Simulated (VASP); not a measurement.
Input of a VASP 6.6.1 run:

The input INCAR:

```
SYSTEM = PtF2
ALGO = Normal
EDIFF = 1E-7
EDIFFG = -0.08
ENCUT = 600
GGA = PE
GGA_COMPAT = .FALSE.
IBRION = 2
ISIF = 3
ISMEAR = 0
LASPH = .TRUE.
LCHARG = .FALSE.
LREAL = .FALSE.
LWAVE = .FALSE.
NELM = 120
NELMIN = 4
NSW = 36
PREC = Accurate
SIGMA = 0.15
```

File KPOINTS:

```
k-points
0
G
  3 3 3
  0 0 0
```

POSCAR

```
PtF2
1.0
    0.0000000000      3.6739292100      3.6739292100
    3.6739292100      0.0000000000      3.6739292100
    3.6739292100      3.6739292100      0.0000000000
Pt F
2 4
Direct
    0.5000000000      0.5000000000      0.5000000000
    0.7500000000      0.7500000000      0.7500000000
    0.1250000000      0.1250000000      0.1250000000
    0.6250000000      0.1250000000      0.1250000000
    0.1250000000      0.1250000000      0.6250000000
    0.1250000000      0.6250000000      0.1250000000
```

Potentials or basis: VASP PAW PBE potentials, release 64 (Pt, F).

Command:

```console
$ cat potpaw_PBE.64/Pt/POTCAR potpaw_PBE.64/F/POTCAR > POTCAR
$ mpirun -np 1 vasp_std > vasp.out
```

Q: Estimate the band gap on the k mesh.

A: 0.07 eV (least direct gap 0.21 eV).

Q: What does it give for the space group after relaxing (to 0.1 Å)?

A: Fd-3m (No. 227).

Final structure:
```yaml
crystal:
  lattice:
    - [0.00000, 3.23620, 3.23620]
    - [3.23620, 0.00000, 3.23620]
    - [3.23620, 3.23620, 0.00000]
  atoms:
    - { symbol: Pt, position: [0.50000, 0.50000, 0.50000] }
    - { symbol: Pt, position: [0.75000, 0.75000, 0.75000] }
    - { symbol: F, position: [0.12500, 0.12500, 0.12500] }
    - { symbol: F, position: [0.62500, 0.12500, 0.12500] }
    - { symbol: F, position: [0.12500, 0.12500, 0.62500] }
    - { symbol: F, position: [0.12500, 0.62500, 0.12500] }
```

Caveat: the k points lie up to 0.56 Å⁻¹ apart in the final cell; spin-orbit coupling is left out, which moves the levels of the heavy elements; an odd mesh through Γ misses points on the zone boundary, where band edges can lie.

The PBE cell relaxation behind this (6 atoms in its input) needed 3.1 min (wall time) on one MPI rank of Intel Xeon (Emerald Rapids). The host was shared with other jobs.
